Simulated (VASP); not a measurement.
# TaMo3 (P6_3/mmc) in VASP: single point with PBE

Aim: the single point of TaMo3 with PBE.

All numbers are computed with VASP 6.6.1; they aren't measurements. Logs are shortened: lines on timing, memory, paths and dates and some standing lists are left out, and cuts for length are marked.

### Step 1. The cell of the first run

It takes space group P6_3/mmc (No. 194, hexagonal). Conventional cell: a = 5.555 Å, b = 5.555 Å, c = 5.023 Å, α = 90.00°, β = 90.00°, γ = 120.00°. Within 3.7 Å of Ta (site symmetry -6m2) lie 12 Mo at 2.78 to 2.98 Å. Within 3.6 Å of Mo (site symmetry mm2) lie 8 Mo at 2.77 to 2.98 Å and 4 Ta at 2.78 to 2.98 Å.

The cell was generated, and may not be a known phase.

### Step 2. Single point, PBE

INCAR

```
SYSTEM = TaMo3
PREC = Accurate ; ENCUT = 520
EDIFF = 1E-6 ; ISMEAR = 0
SIGMA = 0.1 ; LREAL = .False.
LASPH = .True. ; NELM = 60
ALGO = Fast ; ISIF = 2
LWAVE = .False. ; LCHARG = .False.
GGA = PE ; NBANDS = 63
```

KPOINTS

```
regular mesh
0
Gamma
  12 12 8
  0 0 0
```

POSCAR

```
TaMo3
1.0
    5.5552030673      0.0000000000      0.0000000000
   -2.7776015337      4.8109469795      0.0000000000
    0.0000000000      0.0000000000      5.0229968965
Ta Mo
2 6
Direct
    0.6666666667      0.3333333333      0.2500000000
    0.3333333333      0.6666666667      0.7500000000
    0.3318965586      0.1659482793      0.7500000000
    0.8340517207      0.1659482793      0.7500000000
    0.8340517207      0.6681034414      0.7500000000
    0.6681034414      0.8340517207      0.2500000000
    0.1659482793      0.8340517207      0.2500000000
    0.1659482793      0.3318965586      0.2500000000
```

Potentials or basis: VASP PAW PBE potentials, release 64 (Ta_pv, Mo_sv).

Started as:

```console
cat potpaw_PBE.64/Ta_pv/POTCAR potpaw_PBE.64/Mo_sv/POTCAR > POTCAR
mpirun -np 1 vasp_std > vasp.out
```

OUTCAR:

```text
SYSTEM = TaMo3
   PREC = Accurate
   ENCUT = 520
   EDIFF = 1E-6
   ISMEAR = 0
   LREAL = .False.
   LASPH = .True.
   NELM = 60
   ISIF = 2
   GGA = PE

 ion  position               nearest neighbor table
   1  0.667  0.333  0.250-   8 2.78   6 2.78   7 2.78   7 2.78   8 2.78   6 2.78   4 2.98   4 2.98
                             3 2.98   3 2.98   5 2.98   5 2.98
   2  0.333  0.667  0.750-   5 2.78   3 2.78   4 2.78   4 2.78   5 2.78   3 2.78   7 2.98   7 2.98
                             6 2.98   6 2.98   8 2.98   8 2.98
   3  0.332  0.166  0.750-   4 2.77   5 2.77   2 2.78   2 2.78   4 2.79   5 2.79   8 2.98   8 2.98
                             7 2.98   7 2.98   1 2.98   1 2.98
   4  0.834  0.166  0.750-   3 2.77   5 2.77   2 2.78   2 2.78   3 2.79   5 2.79   8 2.98   8 2.98
                             6 2.98   6 2.98   1 2.98   1 2.98
   5  0.834  0.668  0.750-   3 2.77   4 2.77   2 2.78   2 2.78   3 2.79   4 2.79   7 2.98   7 2.98
                             6 2.98   6 2.98   1 2.98   1 2.98
   6  0.668  0.834  0.250-   7 2.77   8 2.77   1 2.78   1 2.78   7 2.79   8 2.79   5 2.98   5 2.98
                             4 2.98   4 2.98   2 2.98   2 2.98
   7  0.166  0.834  0.250-   6 2.77   8 2.77   1 2.78   1 2.78   6 2.79   8 2.79   5 2.98   5 2.98
                             3 2.98   3 2.98   2 2.98   2 2.98
   8  0.166  0.332  0.250-   6 2.77   7 2.77   1 2.78   1 2.78   6 2.79   7 2.79   4 2.98   4 2.98
                             3 2.98   3 2.98   2 2.98   2 2.98

  LATTYP: Found a hexagonal cell.
 ALAT       =     5.5552030673
 C/A-ratio  =     0.9041968107

  Lattice vectors:

 A1 = (   5.5552030673,   0.0000000000,   0.0000000000)
 A2 = (  -2.7776015337,   4.8109469795,   0.0000000000)
 A3 = (   0.0000000000,   0.0000000000,   5.0229968965)

Analysis of symmetry for initial positions (statically):
=====================================================================
 Subroutine PRICEL returns:
 Original cell was already a primitive cell.

 Routine SETGRP: Setting up the symmetry group for a
 hexagonal supercell.

 Subroutine GETGRP returns: Found 24 space group operations
 (whereof 12 operations were pure point group operations)
 out of a pool of 24 trial point group operations.

The static configuration has the point symmetry D_3d.
 The point group associated with its full space group is D_6h.

Analysis of symmetry for dynamics (positions and initial velocities):
=====================================================================
 Subroutine PRICEL returns:
 Original cell was already a primitive cell.

 Routine SETGRP: Setting up the symmetry group for a
 hexagonal supercell.

 Subroutine GETGRP returns: Found 24 space group operations
 (whereof 12 operations were pure point group operations)
 out of a pool of 24 trial point group operations.

The dynamic configuration has the point symmetry D_3d.
 The point group associated with its full space group is D_6h.

 Subroutine INISYM returns: Found 24 space group operations
 (whereof 12 operations are pure point group operations),
 and found     1 'primitive' translations

----------------------------------------------------------------------------------------

                                     Primitive cell

  volume of cell :     134.2435

  direct lattice vectors                    reciprocal lattice vectors
     5.555203067  0.000000000  0.000000000     0.180011421  0.103929643  0.000000000
    -2.777601534  4.810946979  0.000000000     0.000000000  0.207859285  0.000000000
     0.000000000  0.000000000  5.022996896     0.000000000  0.000000000  0.199084336

  length of vectors
     5.555203067  5.555203067  5.022996896     0.207859285  0.207859285  0.199084336

  position of ions in fractional coordinates (direct lattice)
     0.666666667  0.333333333  0.250000000
     0.333333333  0.666666667  0.750000000
     0.331896559  0.165948279  0.750000000
     0.834051721  0.165948279  0.750000000
     0.834051721  0.668103441  0.750000000
     0.668103441  0.834051721  0.250000000
     0.165948279  0.834051721  0.250000000
     0.165948279  0.331896559  0.250000000

  ion indices of the primitive-cell ions
   primitive index   ion index
                 1           1
                 2           2
                 3           3
                 4           4
                 5           5
                 6           6
                 7           7
                 8           8

----------------------------------------------------------------------------------------

 KPOINTS: regular mesh

Automatic generation of k-mesh.
 Grid dimensions read from file:
 generate k-points for:   12   12    8

 Generating k-lattice:

  Cartesian coordinates                     Fractional coordinates (reciprocal lattice)
     0.015000952  0.008660804  0.000000000     0.083333333  0.000000000  0.000000000
     0.000000000  0.017321607  0.000000000     0.000000000  0.083333333  0.000000000
     0.000000000  0.000000000  0.024885542     0.000000000  0.000000000  0.125000000

  Length of vectors
     0.017321607  0.017321607  0.024885542

  Shift w.r.t. Gamma in fractional coordinates (k-lattice)
     0.000000000  0.000000000  0.000000000

 Subroutine IBZKPT returns following result:
 ===========================================

 Found     95 irreducible k-points:

 Following reciprocal coordinates:
            Coordinates               Weight
  0.000000  0.000000  0.000000      1.000000
  0.083333  0.000000  0.000000      6.000000
  0.166667  0.000000  0.000000      6.000000
  0.250000  0.000000  0.000000      6.000000
  0.333333  0.000000  0.000000      6.000000
  0.416667  0.000000  0.000000      6.000000
[... 16 lines left out ...]
  0.250000  0.000000  0.125000     12.000000
  0.333333  0.000000  0.125000     12.000000
 [... further k-points ...]
   k-points           NKPTS =     95   k-points in BZ     NKDIM =     95   number of bands    NBANDS=     63
   number of dos      NEDOS =    301   number of ions     NIONS =      8
   total plane-waves  NPLWV =  70560
   dimension x,y,z NGX =    42 NGY =   42 NGZ =   40
   dimension x,y,z NGXF=    84 NGYF=   84 NGZF=   80
   ions per type =               2   6
   NGX,Y,Z   is equivalent  to a cutoff of  12.57, 12.57, 13.24 a.u.
   NGXF,Y,Z  is equivalent  to a cutoff of  25.14, 25.14, 26.48 a.u.
 SYSTEM =  TaMo3
   PREC   = accura    normal or accurate (medium, high low for compatibility)
   ISTART =      0    job   : 0-new  1-cont  2-samecut
   ICHARG =      2    charge: 1-file 2-atom 10-const
   ISPIN  =      1    spin polarized calculation?
   LNONCOLLINEAR =      F non collinear calculations
   LSORBIT =      F    spin-orbit coupling
   LASPH  =      T    aspherical Exc in radial PAW
   ENCUT  =  520.0 eV  38.22 Ry    6.18 a.u.  10.33 10.33  9.34*2*pi/ulx,y,z
   NELM   =     60;   NELMIN=  2; NELMDL= -5     # of ELM steps
   EDIFF  = 0.1E-05   stopping-criterion for ELM
   LREAL  =      F    real-space projection
   EDIFFG = 0.1E-04   stopping-criterion for IOM
   NSW    =      0    number of steps for IOM
   IBRION =     -1    ionic relax: 0-MD 1-quasi-New 2-CG
   NFREE  =      0    steps in history (QN), initial steepest desc. (CG)
   ISIF   =      2    stress and relaxation
   ISYM   =      2    0-nonsym 1-usesym 2-fastsym
   POTIM  = 0.5000    time-step for ionic-motion
   TEBEG  =    0.0;   TEEND  =   0.0 temperature during run
   PSTRESS=    0.0 pullay stress
   NELECT =     106.0000    total number of electrons
   NUPDOWN=      -1.0000    fix difference up-down
   EMIN   =  10.00;   EMAX   =-10.00  energy-range for DOS
   EFERMI =   0.00;   METHOD = LEGACY
   ISMEAR =     0;   SIGMA  =   0.10  broadening in eV -4-tet -1-fermi 0-gaus
   EFERMI_NEDOS =   21; number of points for ismear=-14 and -15
   IALGO  =     68    algorithm
   IMIX   =      4    mixing-type and parameters
     AMIX     =   0.40;   BMIX     =  1.00
     AMIX_MAG =   1.60;   BMIX_MAG =  1.00
  volume/ion in A,a.u.               =      16.78       113.24
  Fermi-wavevector in a.u.,A,eV,Ry     =   1.513140  2.859419 31.151780  2.289591
  Thomas-Fermi vector in A             =   2.622970
   LORBIT       =      0    0 simple, 1 ext, 2 COOP (PROOUT), +10 PAW based schemes
   GGA     = PE    functional components
   LHFCALC =     F    Hartree Fock is set to
   AEXX    =    0.0000 exact exchange contribution
   IVDW    =     0    specifies the selected vdW correction
   LEPSILON=     F    determine dielectric tensor
   LRPA    =     F    only Hartree local field effects (RPA)
 non-spin polarized calculation
 RMM-DIIS sequential band-by-band and
 Gauss-broadening in eV      SIGMA  =   0.10
  energy-cutoff  :      520.00
  volume of cell :      134.24
 maximum number of plane-waves:      3666
 NGX is ok and might be reduce to    42

 number of electron     105.9999995 magnetization

 Free energy of the ion-electron system (eV)
  ---------------------------------------------------
  ext. energy  EPLUGINS =         0.00000000
  ---------------------------------------------------
  free energy    TOTEN  =       -86.29633111 eV

  energy without entropy =      -86.25120398  energy(sigma->0) =      -86.27376755

 E-fermi :  10.0639     XC(G=0): -12.9696

 val. band max:       10.0632985212   @ k =   0.0833   0.0833   0.0000
 cond. band min:      10.0640653438   @ k =   0.3333   0.2500   0.0000
 fundamental gap:      0.0007668227
 Fermi energy:        10.0638677022

 k-point     1 :       0.0000    0.0000    0.0000
  band No.  band energies     occupation
      1     -50.6557      2.00000
      2     -50.5730      2.00000
      3     -50.4955      2.00000
      4     -50.4955      2.00000
      5     -50.4557      2.00000
      6     -50.4557      2.00000
[... 55 lines left out ...]
     62      13.4788      0.00000
     63      13.9807      0.00000

 k-point     2 :       0.0833    0.0000    0.0000
  band No.  band energies     occupation
      1     -50.6534      2.00000
      2     -50.5713      2.00000
      3     -50.4979      2.00000
      4     -50.4955      2.00000
      5     -50.4575      2.00000
      6     -50.4557      2.00000
[... 1507 lines left out ...]
     62      12.1897      0.00000
     63      12.4382      0.00000

 [... further k-points ...]

------------------------ aborting loop because EDIFF is reached ----------------------------------------

  FORCE on cell =-STRESS in cart. coord.  units (eV):
  Direction    XX          YY          ZZ          XY          YZ          ZX
  --------------------------------------------------------------------------------------
  -------------------------------------------------------------------------------------
  Total        0.3477275      0.3477275      0.2513687     -0.0000000      0.0000000      0.0000000
  in kB        4.1500779      4.1500779      3.0000487     -0.0000000      0.0000000      0.0000000
  external PRESSURE =       3.7667349 kB  Pullay stress =       0.0000000 kB

 VOLUME and BASIS-vectors are now :
 -----------------------------------------------------------------------------
  energy-cutoff  :      520.00
  volume of cell :      134.24
      direct lattice vectors                 reciprocal lattice vectors
     5.555203067  0.000000000  0.000000000     0.180011421  0.103929643  0.000000000
    -2.777601534  4.810946979  0.000000000     0.000000000  0.207859285  0.000000000
     0.000000000  0.000000000  5.022996896     0.000000000  0.000000000  0.199084336

 POSITION                                       TOTAL-FORCE (eV/Angst)
 -----------------------------------------------------------------------------------
      2.77760      1.60365      1.25575         0.000000     -0.000000     -0.000000
     -0.00000      3.20730      3.76725        -0.000000      0.000000     -0.000000
      1.38281      0.79837      3.76725         0.002106      0.001216      0.000000
      4.17239      0.79837      3.76725        -0.002106      0.001216     -0.000000
      2.77760      3.21421      3.76725         0.000000     -0.002432     -0.000000
      1.39479      4.01258      1.25575        -0.002106     -0.001216     -0.000000
     -1.39479      4.01258      1.25575         0.002106     -0.001216     -0.000000
     -0.00000      1.59674      1.25575        -0.000000      0.002432     -0.000000
 -----------------------------------------------------------------------------------
    total drift:                               -0.000001      0.000000     -0.000000

  FREE ENERGIE OF THE ION-ELECTRON SYSTEM (eV)
  ---------------------------------------------------
  free  energy   TOTEN  =       -86.2963311122 eV

  energy  without entropy=      -86.2512039830  energy(sigma->0) =      -86.27376755
```

Run time: 21 min. Hardware: 1 thread of Intel Xeon Platinum 8259CL at 2.50GHz (Skylake/Cascade Lake), shared host; peak memory 0.67 GiB.

What came out:

| Item | Value |
| --- | --- |
| Free energy | -86.2963 eV |
| Pressure | 0.4 GPa |
| Band gap on the k mesh | zero (bands 53 and 54 overlap by 2.46 eV) |

Forces on the atoms (eV/Å):
```
Ta   0.000  0.000  0.000
Ta   0.000  0.000  0.000
Mo   0.002  0.001  0.000
Mo  -0.002  0.001  0.000
Mo   0.000 -0.002  0.000
Mo  -0.002 -0.001  0.000
Mo   0.002 -0.001  0.000
Mo   0.000  0.002  0.000
```

Stress tensor (GPa, compression positive):
```
0.42 0.00 0.00
0.00 0.42 0.00
0.00 0.00 0.30
```

Levels at points of the mesh, in eV from the Fermi level:
```
           k point  band 52  band 53  band 54  band 55  band 56  band 57
(0.00, 0.00, 0.00)    -0.24    -0.04     0.13     0.13     0.14     0.20
(0.50, 0.00, 0.00)    -0.36    -0.22    -0.20     0.12     0.23     0.48
(0.00, 0.00, 0.50)     1.24     1.53     1.53     1.53     1.53     1.76
(0.50, 0.00, 0.50)    -0.80    -0.51    -0.51     0.44     0.44     0.76
```

Caveat: spin-orbit coupling is left out, which moves the levels of the heavy elements.
